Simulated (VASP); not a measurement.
Wanted: the native input for a VASP 6.6.1 run.

```yaml
Task: single point
Functional: PBE
Potentials_or_basis: VASP PAW PBE potentials, release 64 (Li_sv, Pr_3, N), 4f in core
Cutoff: 750 eV
k_mesh: 12 × 12 × 4
Occupations: gaussian, width 0.1 eV
Spin: no spin polarisation
Dipole_correction: no
Mended: yes
Further_INCAR_settings: ALGO = Normal; EDIFF = 1e-06; NBANDS = 32
```

The structure of LiPr3N2 lies in POSCAR:

```
LiPr3N2
1.0
    3.6647409149      0.0000000000      0.0000000000
   -1.8323704574      3.1737587306      0.0000000000
    0.0000000000      0.0000000000     12.0974626022
Li Pr N
1 3 2
Direct
    0.0000000000      0.0000000000      0.0000000000
    0.3333333333      0.6666666667      0.2624275591
    0.6666666667      0.3333333333      0.7375724409
    0.0000000000      0.0000000000      0.5000000000
    0.3333333333      0.6666666667      0.6329563057
    0.6666666667      0.3333333333      0.3670436943
```

The cell was built from a structure type or drawn by symmetry, and may not be a known phase.

The input as run:

INCAR

```
PREC = Accurate
ENCUT = 750
EDIFF = 1E-6
ISMEAR = 0
SIGMA = 0.1
LREAL = False
LASPH = True
NELM = 200
ALGO = Normal
ISIF = 2
LWAVE = False
LCHARG = False
GGA = PE
NBANDS = 32
GGA_COMPAT = False
LMAXMIX = 6
```

KPOINTS

```
regular mesh
0
Gamma
  12 12 4
```

Potentials or basis: VASP PAW PBE potentials, release 64 (Li_sv, Pr_3, N), 4f in core.

The run is started by

```bash
$ cat potpaw_PBE.64/Li_sv/POTCAR potpaw_PBE.64/Pr_3/POTCAR potpaw_PBE.64/N/POTCAR > POTCAR
$ mpirun -np 1 vasp_std > vasp.out
```

It gave:

| Property | Result |
| --- | --- |
| Pressure | -0.1 GPa |
| Largest force | 0.011 eV/Å |
| Band gap on the k mesh | zero (bands 23 and 24 overlap by 0.64 eV) |

Caveat: spin-orbit coupling is left out, which moves the levels of the heavy elements; the 4f electrons are frozen in the core, so they carry no moment and show no levels; the run has no spin polarisation.

Wall time 6.9 min on 1 thread of AMD EPYC 9R45 96-Core Processor (Zen 5), on a shared host, peak memory 0.65 GiB.
